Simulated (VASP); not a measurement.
TlZn2:

```
Zn Tl
1.0
     2.99915    0.00000    0.00000
    -1.49957    2.59734    0.00000
     0.00000    0.00000    7.61841
Zn Tl
2 1
Direct
  0.33333 0.66667 0.86260
  0.66667 0.33333 0.13740
  0.00000 0.00000 0.50000
```

The cell was generated, and may not be a known phase.

- Program: VASP 6.6.1
- Task: relaxation of cell and atoms
- Functional: PBE
- Potentials or basis: VASP PAW PBE potentials, release 64 (Zn, Tl_d)
- Cutoff: 500 eV
- k mesh: 6 × 6 × 2
- Occupations: gaussian, width 0.1 eV
- Spin: no spin polarisation

At the start: pressure 5.2 GPa; volume 19.78 Å³/atom.

**Question.** Where does the relaxation end?

**Answer.** Over 19 steps the energy falls by 109.1 meV/atom and the volume is 20.97 Å³/atom (+6.0 %); space group P-3m1 (No. 164, to 0.1 Å) before and after.

Step by step:
```tsv
step	energy change (eV)	largest force (eV/Å)	pressure (GPa)	volume (Å³)
1	0.0000	0.3504	5.19	59.35
2	-0.1356	0.1436	0.39	64.99
3	-0.1411	0.0865	-0.16	66.08
4	-0.1406	0.0125	-1.05	68.31
5	-0.1426	0.0359	-0.61	67.11
6	-0.1513	0.0021	-0.24	66.48
7	-0.1559	0.0232	0.07	65.77
8	-0.1570	0.0581	0.07	65.48
9	-0.1614	0.1534	0.01	64.88
10	-0.1760	0.2597	0.04	63.67
11	-0.1943	0.2381	1.48	61.19
12	-0.2000	0.2142	0.68	62.19
13	-0.2005	0.2215	0.96	61.86
14	-0.2040	0.1934	0.84	62.06
15	-0.2436	0.0859	-0.04	62.30
16	-0.3211	0.0250	-0.13	62.68
17	-0.3268	0.0770	0.12	62.79
18	-0.3268	0.0724	0.04	62.78
19	-0.3273	0.0393	0.03	62.91
```

Final structure:
```
Zn Tl
1.0
     3.40561    0.00000    0.00000
    -1.70281    2.94935    0.00000
     0.00000    0.00000    6.26338
Zn Tl
2 1
Direct
  0.33333 0.66667 0.86110
  0.66667 0.33333 0.13890
  0.00000 0.00000 0.50000
```

Caveat: the k points lie up to 0.50 Å⁻¹ apart in the final cell, too coarse for converged energies and pressures of a metal; a cell axis changed by over 15 % at a fixed basis, so the end point is rough.

Timing: the PBE cell relaxation behind this (3 atoms in its input) took 7.6 min on one MPI rank of Intel Xeon 8259CL. The command was `mpirun -np 1 vasp_std > vasp.out`. The host was shared with other jobs, which can slow a run.
